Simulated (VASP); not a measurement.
Write the native input for VASP 6.6.1 that does the following.

```yaml
Task: relaxation of cell and atoms
Functional: r2SCAN
Potentials_or_basis: VASP PAW PBE potentials, release 64 (Si, N)
Cutoff: 600 eV
k_mesh: 4 × 4 × 6
Occupations: gaussian, width 0.01 eV
Spin: no spin polarisation
Dipole_correction: no
Further_INCAR_settings: LREAL = Auto; ALGO = Normal; EDIFF = 1e-07; IBRION = 2; EDIFFG = -0.002; NSW = 80; ISIF = 3
```

The system is Si3N4.

```
Si N
1.0
     7.76500    0.00000    0.00000
    -3.88250    6.72469    0.00000
     0.00000    0.00000    5.62750
Si N
12 16
Direct
  0.51060 0.08150 0.19040
  0.91850 0.42910 0.19040
  0.57090 0.48940 0.19040
  0.08150 0.51060 0.69040
  0.42910 0.91850 0.69040
  0.48940 0.57090 0.69040
  0.16580 0.25200 0.98320
  0.74800 0.91380 0.98320
  0.08620 0.83420 0.98320
  0.25200 0.16580 0.48320
  0.91380 0.74800 0.48320
  0.83420 0.08620 0.48320
  0.00000 0.00000 0.97100
  0.00000 0.00000 0.47100
  0.33333 0.66667 0.63400
  0.66667 0.33333 0.13400
  0.34880 0.96170 0.97800
  0.03830 0.38710 0.97800
  0.61290 0.65120 0.97800
  0.96170 0.34880 0.47800
  0.38710 0.03830 0.47800
  0.65120 0.61290 0.47800
  0.30920 0.35460 0.23000
  0.64540 0.95460 0.23000
  0.04540 0.69080 0.23000
  0.35460 0.30920 0.73000
  0.95460 0.64540 0.73000
  0.69080 0.04540 0.73000
```

These files were run (other wordings do the same):

POSCAR

```
Si3N4
1.0
    7.7650000000      0.0000000000      0.0000000000
   -3.8825000000      6.7246872604      0.0000000000
    0.0000000000      0.0000000000      5.6275000000
Si N
12 16
Direct
    0.5106000000      0.0815000000      0.1904000000
    0.9185000000      0.4291000000      0.1904000000
    0.5709000000      0.4894000000      0.1904000000
    0.0815000000      0.5106000000      0.6904000000
    0.4291000000      0.9185000000      0.6904000000
    0.4894000000      0.5709000000      0.6904000000
    0.1658000000      0.2520000000      0.9832000000
    0.7480000000      0.9138000000      0.9832000000
    0.0862000000      0.8342000000      0.9832000000
    0.2520000000      0.1658000000      0.4832000000
    0.9138000000      0.7480000000      0.4832000000
    0.8342000000      0.0862000000      0.4832000000
    0.0000000000      0.0000000000      0.9710000000
    0.0000000000      0.0000000000      0.4710000000
    0.3333333333      0.6666666667      0.6340000000
    0.6666666667      0.3333333333      0.1340000000
    0.3488000000      0.9617000000      0.9780000000
    0.0383000000      0.3871000000      0.9780000000
    0.6129000000      0.6512000000      0.9780000000
    0.9617000000      0.3488000000      0.4780000000
    0.3871000000      0.0383000000      0.4780000000
    0.6512000000      0.6129000000      0.4780000000
    0.3092000000      0.3546000000      0.2300000000
    0.6454000000      0.9546000000      0.2300000000
    0.0454000000      0.6908000000      0.2300000000
    0.3546000000      0.3092000000      0.7300000000
    0.9546000000      0.6454000000      0.7300000000
    0.6908000000      0.0454000000      0.7300000000
```

INCAR.step1

```
ALGO = Normal
EDIFF = 1E-4
ENCUT = 600
GGA = PE
ISMEAR = 0
LASPH = True
LCHARG = False
LREAL = Auto
LUSENCCL = False
LWAVE = True
NELM = 100
PREC = Accurate
SIGMA = 0.01
```

INCAR.step2

```
ALGO = Normal
EDIFF = 1E-7
EDIFFG = -0.002
ENCUT = 600
IBRION = 2
ISIF = 3
ISMEAR = 0
ISTART = 1
LASPH = True
LCHARG = False
LMIXTAU = True
LREAL = Auto
LUSENCCL = False
LWAVE = False
METAGGA = R2SCAN
NELM = 100
NSW = 80
PREC = Accurate
SIGMA = 0.01
```

KPOINTS

```
k-points
0
Gamma
  4 4 6
```

Potentials or basis: VASP PAW PBE potentials, release 64 (Si, N).

Run with:

```sh
$ cat potpaw_PBE.64/Si/POTCAR potpaw_PBE.64/N/POTCAR > POTCAR
$ cp INCAR.step1 INCAR
$ mpirun -np 1 vasp_std > vasp.out
$ cp INCAR.step2 INCAR
$ mpirun -np 1 vasp_std > vasp.out
```

It gave:

The relaxed volume is 10.44 Å³/atom and the relaxed cell is a = 7.752 Å, b = 7.752 Å, c = 5.619 Å, α = 90.00°, β = 90.00°, γ = 120.00°. The space group after relaxing (to 0.1 Å) is P31c (No. 159) and the energy gained by relaxing is 216.8 meV/atom. The ionic steps are 36. The pressure after relaxing is 0.0 GPa and the band gap on the k mesh is 5.34 eV (least direct gap 5.40 eV).

Caveat: the PAW data sets were made with another functional, which shifts forces and pressure a little.

Run time: 64 min on 1 × NVIDIA H100 80GB with 1 thread of AMD EPYC 7R13 Processor (Zen 3) (shared host), peak memory 1.7 GiB.
